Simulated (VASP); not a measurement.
Wanted: the native input for a VASP 6.6.1 run.

```
Task                   : relaxation of volume and atoms at fixed shape
Functional             : LDA
Potentials or basis    : VASP PAW LDA potentials, release 64 (Si)
Cutoff                 : 500 eV
k mesh                 : 6 × 6 × 6
Occupations            : fermi-dirac, width 0.1 eV
Spin                   : no spin polarisation
Dipole correction      : no
Further INCAR settings : ALGO = Normal; EDIFF = 1e-07; IBRION = 2; EDIFFG = -0.03; NSW = 80; ISIF = 8
```

The structure of Si lies in POSCAR:

```
Si
1.0
    5.0806230000      0.0000000000      0.0000000000
   -3.6258536429      3.5589205426      0.0000000000
   -0.7273846973     -1.7794603172      4.7028887452
Si
4
Direct
    0.1788010000      0.1788010000      0.3576020000
    0.8211990000      0.8211990000      0.6423980000
    0.1788010000      0.8211990000      0.0000000000
    0.8211990000      0.1788010000      0.0000000000
```

The input as run:

INCAR

```
SYSTEM = Si
ALGO     = Normal         ! electronic algorithm
EDIFF    = 1E-7           ! SCF threshold, eV
EDIFFG   = -0.03          ! ionic threshold
ENCUT    = 500            ! plane-wave cutoff, eV
GGA_COMPAT= .FALSE.      
IBRION   = 2              ! ionic algorithm
ISIF     = 8              ! what is computed and relaxed
ISMEAR   = -1             ! smearing method
LASPH    = .TRUE.         ! aspherical terms in the spheres
LCHARG   = .FALSE.        ! write CHGCAR
LREAL    = .FALSE.        ! projectors in reciprocal space
LWAVE    = .FALSE.        ! write WAVECAR
NELM     = 120            ! most SCF steps
NELMIN   = 4            
NSW      = 80             ! ionic steps
PREC     = Accurate       ! precision mode
SIGMA    = 0.1            ! smearing width, eV
```

KPOINTS

```
k-points
0
G
  6 6 6
  0 0 0
```

Potentials or basis: VASP PAW LDA potentials, release 64 (Si).

Launch:

```sh
$ cat potpaw_LDA.64/Si/POTCAR > POTCAR
$ mpirun -np 1 vasp_std > vasp.out
```

Results of the run:

```json
{
 "Relaxed volume": "20.81 Å³/atom",
 "Relaxed cell": "a = 5.044 Å, b = 5.044 Å, c = 5.044 Å, α = 98.23°, β = 98.23°, γ = 135.53°",
 "Space group after relaxing (to 0.1 Å)": "I4/mmm (No. 139)",
 "Energy gained by relaxing": "2.6 meV/atom",
 "Ionic steps": "3",
 "Pressure after relaxing": "0.0 GPa",
 "Largest force after relaxing": "0.025 eV/Å",
 "Band gap on the k mesh": "0.11 eV (least direct gap 0.27 eV)"
}
```

It took 87 s on 1 thread of Intel Xeon 8481C, with other jobs on the host, peak memory 0.19 GiB.
